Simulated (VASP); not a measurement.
# CdTe (F-43m) in VASP: further runs

Runs on CdTe. Level: PBE. Tasks: single point.

Everything below comes from runs of VASP 6.6.1. Logs are shortened: lines on timing, memory, paths and dates and some standing lists are left out, and cuts for length are marked.

**1. The cell of the first run**

The structure is cubic, space group F-43m (No. 216). Conventional cell: a = 6.619 Å, b = 6.619 Å, c = 6.619 Å, α = 90.00°, β = 90.00°, γ = 90.00°. Within 3.8 Å of Cd (site symmetry -43m) lie 4 Te at 2.87 Å. Within 3.8 Å of Te (site symmetry -43m) lie 4 Cd at 2.87 Å.

**2. Single point, PBE**

INCAR

```
PREC = Accurate ; ENCUT = 500
EDIFF = 1E-6 ; ISMEAR = 0
SIGMA = 0.02 ; LREAL = F
LASPH = T ; NELM = 120
ALGO = Normal ; ISIF = 2
LWAVE = F ; LCHARG = F
GGA = PE ; NBANDS = 16
GGA_COMPAT = F
```

KPOINTS

```
Automatic mesh
0
Gamma
  8 8 8
```

POSCAR

```
CdTe
1.0
    0.0000000000      3.3096311655      3.3096311655
    3.3096311655      0.0000000000      3.3096311655
    3.3096311655      3.3096311655      0.0000000000
Cd Te
1 1
Direct
    0.0000000000      0.0000000000      0.0000000000
    0.2500000000      0.2500000000      0.2500000000
```

Potentials or basis: VASP PAW PBE potentials, release 64 (Cd, Te).

Run with:

```
$ cat potpaw_PBE.64/Cd/POTCAR potpaw_PBE.64/Te/POTCAR > POTCAR
$ mpirun -np 1 vasp_std > vasp.out
```

OUTCAR:

```text
PREC = Accurate
   ENCUT = 500
   EDIFF = 1E-6
   ISMEAR = 0
   LREAL = F
   LASPH = T
   NELM = 120
   ISIF = 2
   GGA = PE

 ion  position               nearest neighbor table
   1  0.000  0.000  0.000-   2 2.87   2 2.87   2 2.87   2 2.87
   2  0.250  0.250  0.250-   1 2.87   1 2.87   1 2.87   1 2.87

  LATTYP: Found a face centered cubic cell.
 ALAT       =     6.6192623310

  Lattice vectors:

 A1 = (   0.0000000000,   3.3096311655,   3.3096311655)
 A2 = (   3.3096311655,   0.0000000000,   3.3096311655)
 A3 = (   3.3096311655,   3.3096311655,   0.0000000000)

Analysis of symmetry for initial positions (statically):
=====================================================================
 Subroutine PRICEL returns:
 Original cell was already a primitive cell.

 Routine SETGRP: Setting up the symmetry group for a
 face centered cubic supercell.

 Subroutine GETGRP returns: Found 24 space group operations
 (whereof 24 operations were pure point group operations)
 out of a pool of 48 trial point group operations.

The static configuration has the point symmetry T_d .

Analysis of symmetry for dynamics (positions and initial velocities):
=====================================================================
 Subroutine PRICEL returns:
 Original cell was already a primitive cell.

 Routine SETGRP: Setting up the symmetry group for a
 face centered cubic supercell.

 Subroutine GETGRP returns: Found 24 space group operations
 (whereof 24 operations were pure point group operations)
 out of a pool of 48 trial point group operations.

The dynamic configuration has the point symmetry T_d .

 Subroutine INISYM returns: Found 24 space group operations
 (whereof 24 operations are pure point group operations),
 and found     1 'primitive' translations

----------------------------------------------------------------------------------------

                                     Primitive cell

  volume of cell :      72.5051

  direct lattice vectors                    reciprocal lattice vectors
     0.000000000  3.309631165  3.309631165    -0.151074236  0.151074236  0.151074236
     3.309631165  0.000000000  3.309631165     0.151074236 -0.151074236  0.151074236
     3.309631165  3.309631165  0.000000000     0.151074236  0.151074236 -0.151074236

  length of vectors
     4.680525281  4.680525281  4.680525281     0.261668253  0.261668253  0.261668253

  position of ions in fractional coordinates (direct lattice)
     0.000000000  0.000000000  0.000000000
     0.250000000  0.250000000  0.250000000

  ion indices of the primitive-cell ions
   primitive index   ion index
                 1           1
                 2           2

----------------------------------------------------------------------------------------

 KPOINTS: Automatic mesh

Automatic generation of k-mesh.
 Grid dimensions read from file:
 generate k-points for:    8    8    8

 Generating k-lattice:

  Cartesian coordinates                     Fractional coordinates (reciprocal lattice)
    -0.018884280  0.018884280  0.018884280     0.125000000  0.000000000  0.000000000
     0.018884280 -0.018884280  0.018884280     0.000000000  0.125000000  0.000000000
     0.018884280  0.018884280 -0.018884280     0.000000000  0.000000000  0.125000000

  Length of vectors
     0.032708532  0.032708532  0.032708532

  Shift w.r.t. Gamma in fractional coordinates (k-lattice)
     0.000000000  0.000000000  0.000000000

 Subroutine IBZKPT returns following result:
 ===========================================

 Found     29 irreducible k-points:

 Following reciprocal coordinates:
            Coordinates               Weight
  0.000000  0.000000  0.000000      1.000000
  0.125000  0.000000  0.000000      8.000000
  0.250000  0.000000  0.000000      8.000000
  0.375000  0.000000  0.000000      8.000000
  0.500000  0.000000  0.000000      4.000000
  0.125000  0.125000  0.000000      6.000000
[... 16 lines left out ...]
  0.500000  0.250000  0.125000     48.000000
 -0.375000  0.250000  0.125000     24.000000
 [... further k-points ...]
   k-points           NKPTS =     29   k-points in BZ     NKDIM =     29   number of bands    NBANDS=     16
   number of dos      NEDOS =    301   number of ions     NIONS =      2
   total plane-waves  NPLWV =  46656
   dimension x,y,z NGX =    36 NGY =   36 NGZ =   36
   dimension x,y,z NGXF=    72 NGYF=   72 NGZF=   72
   ions per type =               1   1
   NGX,Y,Z   is equivalent  to a cutoff of  12.79, 12.79, 12.79 a.u.
   NGXF,Y,Z  is equivalent  to a cutoff of  25.57, 25.57, 25.57 a.u.
 SYSTEM =  unknown system
   PREC   = accura    normal or accurate (medium, high low for compatibility)
   ISTART =      0    job   : 0-new  1-cont  2-samecut
   ICHARG =      2    charge: 1-file 2-atom 10-const
   ISPIN  =      1    spin polarized calculation?
   LNONCOLLINEAR =      F non collinear calculations
   LSORBIT =      F    spin-orbit coupling
   LASPH  =      T    aspherical Exc in radial PAW
   ENCUT  =  500.0 eV  36.75 Ry    6.06 a.u.   8.53  8.53  8.53*2*pi/ulx,y,z
   NELM   =    120;   NELMIN=  2; NELMDL= -5     # of ELM steps
   EDIFF  = 0.1E-05   stopping-criterion for ELM
   LREAL  =      F    real-space projection
[... 7 lines left out ...]
   TEBEG  =    0.0;   TEEND  =   0.0 temperature during run
   PSTRESS=    0.0 pullay stress
   NELECT =      18.0000    total number of electrons
   NUPDOWN=      -1.0000    fix difference up-down
   EMIN   =  10.00;   EMAX   =-10.00  energy-range for DOS
   EFERMI =   0.00;   METHOD = LEGACY
   ISMEAR =     0;   SIGMA  =   0.02  broadening in eV -4-tet -1-fermi 0-gaus
   EFERMI_NEDOS =   21; number of points for ismear=-14 and -15
   IALGO  =     38    algorithm
   IMIX   =      4    mixing-type and parameters
     AMIX     =   0.40;   BMIX     =  1.00
     AMIX_MAG =   1.60;   BMIX_MAG =  1.00
  volume/ion in A,a.u.               =      36.25       244.64
  Fermi-wavevector in a.u.,A,eV,Ry     =   1.028907  1.944352 14.403799  1.058649
  Thomas-Fermi vector in A             =   2.162927
   LORBIT       =      0    0 simple, 1 ext, 2 COOP (PROOUT), +10 PAW based schemes
   GGA     = PE    functional components
   LHFCALC =     F    Hartree Fock is set to
   AEXX    =    0.0000 exact exchange contribution
   IVDW    =     0    specifies the selected vdW correction
   LEPSILON=     F    determine dielectric tensor
   LRPA    =     F    only Hartree local field effects (RPA)
 non-spin polarized calculation
 Gauss-broadening in eV      SIGMA  =   0.02
  energy-cutoff  :      500.00
  volume of cell :       72.51
 maximum number of plane-waves:      1862
 NGX is ok and might be reduce to    36

 number of electron      18.0000006 magnetization

 Free energy of the ion-electron system (eV)
  ---------------------------------------------------
  ext. energy  EPLUGINS =         0.00000000
  ---------------------------------------------------
  free energy    TOTEN  =        -4.81205676 eV

  energy without entropy =       -4.81205676  energy(sigma->0) =       -4.81205676

 E-fermi :   1.8968     XC(G=0):  -8.3071

 val. band max:        1.7930193984   @ k =   0.0000   0.0000   0.0000
 cond. band min:       2.3744623590   @ k =   0.0000   0.0000   0.0000
 fundamental gap:      0.5814429606
 Fermi energy:         1.8967648466

 k-point     1 :       0.0000    0.0000    0.0000
  band No.  band energies     occupation
      1      -9.0385      2.00000
      2      -6.2949      2.00000
      3      -6.2949      2.00000
      4      -6.2949      2.00000
      5      -6.0784      2.00000
      6      -6.0784      2.00000
[... 8 lines left out ...]
     15      11.0390      0.00000
     16      11.0390      0.00000

 k-point     2 :       0.1250    0.0000    0.0000
  band No.  band energies     occupation
      1      -8.9884      2.00000
      2      -6.2857      2.00000
      3      -6.2857      2.00000
      4      -6.2524      2.00000
      5      -6.0791      2.00000
      6      -6.0791      2.00000
[... 8 lines left out ...]
     15      10.3976      0.00000
     16      10.3976      0.00000

 k-point     3 :       0.2500    0.0000    0.0000
  band No.  band energies     occupation
      1      -8.8673      2.00000
      2      -6.2653      2.00000
      3      -6.2653      2.00000
      4      -6.1152      2.00000
      5      -6.0785      2.00000
      6      -6.0785      2.00000
[... 8 lines left out ...]
     15      10.1977      0.00000
     16      10.1977      0.00000

 k-point     4 :       0.3750    0.0000    0.0000
  band No.  band energies     occupation
      1      -8.7477      2.00000
      2      -6.2482      2.00000
      3      -6.2482      2.00000
      4      -6.0741      2.00000
      5      -6.0741      2.00000
      6      -5.9015      2.00000
[... 8 lines left out ...]
     15      10.9415      0.00000
     16      10.9415      0.00000

 k-point     5 :       0.5000    0.0000    0.0000
  band No.  band energies     occupation
      1      -8.6991      2.00000
      2      -6.2423      2.00000
      3      -6.2423      2.00000
      4      -6.0709      2.00000
      5      -6.0709      2.00000
      6      -5.7750      2.00000
[... 8 lines left out ...]
     15      11.9460      0.00000
     16      11.9460      0.00000

 k-point     6 :       0.1250    0.1250    0.0000
  band No.  band energies     occupation
      1      -8.9718      2.00000
      2      -6.2768      2.00000
      3      -6.2768      2.00000
      4      -6.2505      2.00000
      5      -6.0835      2.00000
      6      -6.0747      2.00000
[... 8 lines left out ...]
     15      10.2287      0.00000
     16      11.1739      0.00000
[... 267 lines left out ...]
 k-point    21 :       0.5000    0.5000    0.0000
  band No.  band energies     occupation
      1      -8.5957      2.00000
      2      -6.1608      2.00000
      3      -6.1608      2.00000
      4      -6.1582      2.00000
      5      -6.0528      2.00000
      6      -5.6562      2.00000
[... 8 lines left out ...]
     15      12.4918      0.00000
     16      13.1434      0.00000

 k-point    22 :       0.3750    0.2500    0.1250
  band No.  band energies     occupation
      1      -8.7789      2.00000
      2      -6.2419      2.00000
      3      -6.2321      2.00000
      4      -6.1128      2.00000
      5      -6.0700      2.00000
      6      -5.9922      2.00000
[... 8 lines left out ...]
     15      11.4489      0.00000
     16      12.0423      0.00000

 k-point    23 :       0.5000    0.2500    0.1250
  band No.  band energies     occupation
      1      -8.6855      2.00000
      2      -6.2256      2.00000
      3      -6.2172      2.00000
      4      -6.0994      2.00000
      5      -6.0699      2.00000
      6      -5.8029      2.00000
[... 8 lines left out ...]
     15      11.6062      0.00000
     16      12.3584      0.00000

 k-point    24 :      -0.3750    0.2500    0.1250
  band No.  band energies     occupation
      1      -8.6478      2.00000
      2      -6.2211      2.00000
      3      -6.2113      2.00000
      4      -6.0903      2.00000
      5      -6.0734      2.00000
      6      -5.6944      2.00000
[... 8 lines left out ...]
     15      11.8015      0.00000
     16      12.2335      0.00000

 [... further k-points ...]
[... 5 lines left out ...]
  --------------------------------------------------------------------------------------
  -------------------------------------------------------------------------------------
  Total        0.0436972      0.0436972      0.0436972     -0.0000000      0.0000000      0.0000000
  in kB        0.9655962      0.9655962      0.9655962     -0.0000000      0.0000000      0.0000000
  external PRESSURE =       0.9655962 kB  Pullay stress =       0.0000000 kB

 VOLUME and BASIS-vectors are now :
 -----------------------------------------------------------------------------
  energy-cutoff  :      500.00
  volume of cell :       72.51
      direct lattice vectors                 reciprocal lattice vectors
     0.000000000  3.309631165  3.309631165    -0.151074236  0.151074236  0.151074236
     3.309631165  0.000000000  3.309631165     0.151074236 -0.151074236  0.151074236
     3.309631165  3.309631165  0.000000000     0.151074236  0.151074236 -0.151074236

 POSITION                                       TOTAL-FORCE (eV/Angst)
 -----------------------------------------------------------------------------------
      0.00000      0.00000      0.00000        -0.000000     -0.000000     -0.000000
      1.65482      1.65482      1.65482         0.000000      0.000000      0.000000
 -----------------------------------------------------------------------------------
    total drift:                                0.000000      0.000000     -0.000000

  FREE ENERGIE OF THE ION-ELECTRON SYSTEM (eV)
  ---------------------------------------------------
  free  energy   TOTEN  =        -4.8120567633 eV

  energy  without entropy=       -4.8120567633  energy(sigma->0) =       -4.81205676
```

Wall time 28 s (1 thread of Intel Xeon (Emerald Rapids), shared host); peak memory 0.22 GiB.

Results:

```yaml
Free_energy: -4.8121 eV
Pressure: 0.1 GPa
Band_gap_on_the_k_mesh: 0.58 eV
```

Levels at points of the mesh, in eV from the valence-band top:
| k point | band 6 | band 7 | band 8 | band 9 | band 10 | band 11 | band 12 | band 13 |
| --- | --- | --- | --- | --- | --- | --- | --- | --- |
| (0.00, 0.00, 0.00) | -7.87 | 0.00 | 0.00 | 0.00 | 0.58 | 4.64 | 4.64 | 4.64 |
| (0.50, 0.00, 0.00) | -7.57 | -4.08 | -0.69 | -0.69 | 1.75 | 5.21 | 5.21 | 7.01 |
| (0.50, 0.50, 0.00) | -7.45 | -4.01 | -1.66 | -1.66 | 2.67 | 2.74 | 8.51 | 8.81 |

Caveat: semilocal functionals underestimate gaps, and a narrow one can read as zero; spin-orbit coupling is left out, which moves the levels of the heavy elements.

**3. Single point, PBE**

INCAR

```
SYSTEM = CdTe
  PREC = Accurate
  ENCUT = 500
  EDIFF = 1E-6
  ISMEAR = 0
  SIGMA = 0.02
  LREAL = .False.
  LASPH = .True.
  NELM = 120
  ALGO = Normal
  ISIF = 2
  LWAVE = .False.
  LCHARG = .False.
  GGA = PE
  NBANDS = 16
  GGA_COMPAT = .False.
```

KPOINTS

```
Automatic mesh
0
Gamma
  10 10 10
  0 0 0
```

POSCAR

```
CdTe
1.0
    0.0000000000      3.3096311675      3.3096311675
    3.3096311675      0.0000000000      3.3096311675
    3.3096311675      3.3096311675      0.0000000000
Cd Te
1 1
Direct
    0.0000000000      0.0000000000      0.0000000000
    0.2500000000      0.2500000000      0.2500000000
```

Potentials or basis: VASP PAW PBE potentials, release 64 (Cd, Te).

Run with:

```
$ cat potpaw_PBE.64/Cd/POTCAR potpaw_PBE.64/Te/POTCAR > POTCAR
$ mpirun -np 1 vasp_std > vasp.out
```

OUTCAR:

```text
SYSTEM = CdTe
   PREC = Accurate
   ENCUT = 500
   EDIFF = 1E-6
   ISMEAR = 0
   LREAL = .False.
   LASPH = .True.
   NELM = 120
   ISIF = 2
   GGA = PE

 ion  position               nearest neighbor table
   1  0.000  0.000  0.000-   2 2.87   2 2.87   2 2.87   2 2.87
   2  0.250  0.250  0.250-   1 2.87   1 2.87   1 2.87   1 2.87

  LATTYP: Found a face centered cubic cell.
 ALAT       =     6.6192623350

  Lattice vectors:

 A1 = (   0.0000000000,   3.3096311675,   3.3096311675)
 A2 = (   3.3096311675,   0.0000000000,   3.3096311675)
 A3 = (   3.3096311675,   3.3096311675,   0.0000000000)

Analysis of symmetry for initial positions (statically):
=====================================================================
 Subroutine PRICEL returns:
 Original cell was already a primitive cell.

 Routine SETGRP: Setting up the symmetry group for a
 face centered cubic supercell.

 Subroutine GETGRP returns: Found 24 space group operations
 (whereof 24 operations were pure point group operations)
 out of a pool of 48 trial point group operations.

[... 157 lines left out ...]
  ext. energy  EPLUGINS =         0.00000000
  ---------------------------------------------------
  free energy    TOTEN  =        -4.81279980 eV

  energy without entropy =       -4.81279980  energy(sigma->0) =       -4.81279980

 E-fermi :   1.9015     XC(G=0):  -8.3074

 val. band max:        1.7923762709   @ k =   0.0000   0.0000   0.0000
 cond. band min:       2.3742095013   @ k =   0.0000   0.0000   0.0000
 fundamental gap:      0.5818332305
 Fermi energy:         1.9015462377

 k-point     1 :       0.0000    0.0000    0.0000
  band No.  band energies     occupation
      1      -9.0393      2.00000
      2      -6.2946      2.00000
      3      -6.2946      2.00000
      4      -6.2946      2.00000
      5      -6.0781      2.00000
      6      -6.0781      2.00000
[... 433 lines left out ...]
      3      -6.1931      2.00000
      4      -6.1370      2.00000
      5      -6.0590      2.00000
      6      -5.8425      2.00000
[... 8 lines left out ...]
     15      12.1601      0.00000
     16      13.2112      0.00000

 [... further k-points ...]
[... 5 lines left out ...]
  --------------------------------------------------------------------------------------
  -------------------------------------------------------------------------------------
  Total        0.0434040      0.0434040      0.0434040      0.0000000      0.0000000     -0.0000000
  in kB        0.9591167      0.9591167      0.9591167      0.0000000      0.0000000     -0.0000000
  external PRESSURE =       0.9591167 kB  Pullay stress =       0.0000000 kB

 VOLUME and BASIS-vectors are now :
 -----------------------------------------------------------------------------
  energy-cutoff  :      500.00
  volume of cell :       72.51
      direct lattice vectors                 reciprocal lattice vectors
     0.000000000  3.309631168  3.309631168    -0.151074236  0.151074236  0.151074236
     3.309631168  0.000000000  3.309631168     0.151074236 -0.151074236  0.151074236
     3.309631168  3.309631168  0.000000000     0.151074236  0.151074236 -0.151074236

 POSITION                                       TOTAL-FORCE (eV/Angst)
 -----------------------------------------------------------------------------------
      0.00000      0.00000      0.00000        -0.000000     -0.000000     -0.000000
      1.65482      1.65482      1.65482         0.000000      0.000000      0.000000
 -----------------------------------------------------------------------------------
    total drift:                                0.000000      0.000000     -0.000000

  FREE ENERGIE OF THE ION-ELECTRON SYSTEM (eV)
  ---------------------------------------------------
  free  energy   TOTEN  =        -4.8127998026 eV

  energy  without entropy=       -4.8127998026  energy(sigma->0) =       -4.81279980
```

Run time: 80 s. Hardware: 1 thread of Intel Xeon 8481C, shared host; peak memory 0.23 GiB.

Results:

| Quantity | Value |
| --- | --- |
| Free energy | -4.8128 eV |
| Pressure | 0.1 GPa |
| Band gap on the k mesh | 0.58 eV |

Caveat: semilocal functionals underestimate gaps, and a narrow one can read as zero; spin-orbit coupling is left out, which moves the levels of the heavy elements.
